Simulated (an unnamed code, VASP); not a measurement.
## Sr3O: VASP beside the unnamed code

The input INCAR:

```
PREC = Accurate ; ENCUT = 600
EDIFF = 1E-6 ; ISMEAR = 0
SIGMA = 0.1 ; LREAL = False
LASPH = True ; NELM = 80
ALGO = Normal ; ISIF = 3
LWAVE = False ; LCHARG = False
GGA = PE ; IBRION = 2
NSW = 90 ; EDIFFG = -0.04
```

Contents of KPOINTS:

```
regular mesh
0
Gamma
  4 4 4
```

POSCAR

```
Sr3O
1.0
    4.6863334993      0.0000000000      0.0000000000
    0.0000000000      4.6863334993      0.0000000000
    0.0000000000      0.0000000000      4.6863334993
Sr O
3 1
Direct
    0.0000000000      0.5000000000      0.5000000000
    0.5000000000      0.0000000000      0.5000000000
    0.5000000000      0.5000000000      0.0000000000
    0.0000000000      0.0000000000      0.0000000000
```

Input for the unnamed code:

```yaml
crystal:
  lattice:
    - [4.6863334993, 0.0, 0.0]
    - [0.0, 4.6863334993, 0.0]
    - [0.0, 0.0, 4.6863334993]
  atoms:
    - { symbol: Sr, position: [0.0, 0.5, 0.5] }
    - { symbol: Sr, position: [0.5, 0.0, 0.5] }
    - { symbol: Sr, position: [0.5, 0.5, 0.0] }
    - { symbol: O, position: [0.0, 0.0, 0.0] }
basis:
  ecutwfc: 420
kpoints:
  mp_grid: { grid: [4, 4, 4] }
hamiltonian:
  xc: pbe
scf:
  occupations: { method: gaussian, width: 0.1 }
  lower_state_search: "off"
output:
  forces: true
  stress: true
  eigenvalues: true
relax:
  adjacent_minimum: "off"
  f_tol: 0.04
  max_steps: 70
  cell: { stress_tol: 0.4 }
```

Alike in both runs: task relaxation of cell and atoms; functional PBE; k mesh 4 × 4 × 4; occupations gaussian, width 0.1 eV; no spin polarisation.

|  | VASP | unnamed code |
| --- | --- | --- |
| version | VASP 6.6.1 | unnamed code |
| potentials or method | VASP PAW PBE potentials, release 64 (Sr_sv, O), cutoff 600 eV | scalar-relativistic, plane waves, PAW |
| valence electrons in the cell | 36 | 36 |

The unnamed code gave:

```
gap on the k mesh at the Fermi level, each at its own relaxed structure (eV) : none
relaxed volume (Å³/atom)                                                     : 35.51
relaxed cell length with the largest relative difference (Å)                 : 5.218
```

Q: Estimate VASP's values.

A: gap on the k mesh at the Fermi level, each at its own relaxed structure (eV): none; relaxed volume (Å³/atom): 36.17; relaxed cell length with the largest relative difference (Å): 5.250.

A gap of «none» marks a metal or a gap that the smearing closes.

Noted on VASP's run: the volume moved by over 15 %.

Time and hardware:

- unnamed code: 11 s of wall time on 1 thread of an Arm Neoverse V2, started by `dft run input.yaml --threads 1 --pin off --max-ram 2560MiB --backend cpu --events-out ev --progress --plain --runs-dir out`.

Each run was timed once on a shared host, so it is rough. The unnamed code's time covers its whole relaxation, of 6 steps. The unnamed code was a development build. These times show the scale of the cost.
